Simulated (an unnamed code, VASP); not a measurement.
# Sc3Ga2As in VASP and in the unnamed code

File INCAR:

```
SYSTEM = Sc3Ga2As
PREC = Accurate ; ENCUT = 520
EDIFF = 1E-6 ; ISMEAR = 0
SIGMA = 0.1 ; LREAL = .FALSE.
LASPH = .TRUE. ; NELM = 80
ALGO = Fast ; ISIF = 2
LWAVE = .FALSE. ; LCHARG = .TRUE.
GGA = PE ; LELF = .TRUE.
LVHAR = .TRUE. ; NBANDS = 41
```

KPOINTS

```
Automatic mesh
0
G
  6 6 2
  0 0 0
```

Contents of POSCAR:

```
Sc3Ga2As
1.0
    3.7135959200      0.0000000000      0.0000000000
   -1.8567979600      3.2160684100      0.0000000000
    0.0000000000      0.0000000000      9.5354160600
Sc Ga As
3 2 1
Direct
    0.0000000000      0.0000000000      0.7534210100
    0.0000000000      0.0000000000      0.2465789900
    0.0000000000      0.0000000000      0.0000000000
    0.3333333300      0.6666666700      0.5000000000
    0.6666666700      0.3333333300      0.5000000000
    0.0000000000      0.0000000000      0.5000000000
```

Input for the unnamed code:

```yaml
crystal:
  lattice:
    - [3.71359592, 0.0, 0.0]
    - [-1.85679796, 3.21606841, 0.0]
    - [0.0, 0.0, 9.53541606]
  atoms:
    - { symbol: Sc, position: [0.0, 0.0, 0.75342101] }
    - { symbol: Sc, position: [0.0, 0.0, 0.24657899] }
    - { symbol: Sc, position: [0.0, 0.0, 0.0] }
    - { symbol: Ga, position: [0.33333333, 0.66666667, 0.5] }
    - { symbol: Ga, position: [0.66666667, 0.33333333, 0.5] }
    - { symbol: As, position: [0.0, 0.0, 0.5] }
basis:
  ecutwfc: 420
kpoints:
  mp_grid: { grid: [6, 6, 2] }
hamiltonian:
  xc: pbe
scf:
  occupations: { method: gaussian, width: 0.1 }
  lower_state_search: "off"
output:
  forces: true
  stress: true
  eigenvalues: true
```

Alike in both runs: task single point; functional PBE; k mesh 6 × 6 × 2; occupations gaussian, width 0.1 eV; no spin polarisation.

|  | VASP | unnamed code |
| --- | --- | --- |
| version | VASP 6.6.1 | unnamed code |
| potentials or method | VASP PAW PBE potentials, release 64 (Sc_sv, Ga_d, As) | scalar-relativistic, plane waves, PAW |
| plane-wave cutoff (eV) | 520 | 420 |
| valence electrons in the cell | 64 | 74 |

|  | VASP | unnamed code | unnamed code less VASP |
| --- | --- | --- | --- |
| gap on the k mesh at the Fermi level (eV) | none | none | - |
| rms of the force components (eV/Å) | 0.470 | 0.475 | +0.0049 |

Atom by atom the forces differ by 0.005 eV/Å (rms over components). A gap of «none» marks a metal or a gap that the smearing closes. VASP's potentials hold 64 valence electrons a cell and the unnamed code's 74, so a difference there can come from the potentials and not from the codes.

Cost of the runs:

|  | VASP | unnamed code |
| --- | --- | --- |
| wall time | not given | 9 s |
| run on | 1 core | 1 thread |
| processor | AMD EPYC 9R45 (Zen 5) | Intel Xeon at 2.7 GHz |
| launch command | `mpirun -np 1 vasp_std > vasp.out` | `dft run input.yaml --threads 1 --pin off --max-ram 2560MiB --backend cpu --events-out ev --progress --plain --runs-dir out` |

Each run was timed once on a host shared with other jobs, which can slow it. A run may also have computed things that aren't shown. The unnamed code was a development build.
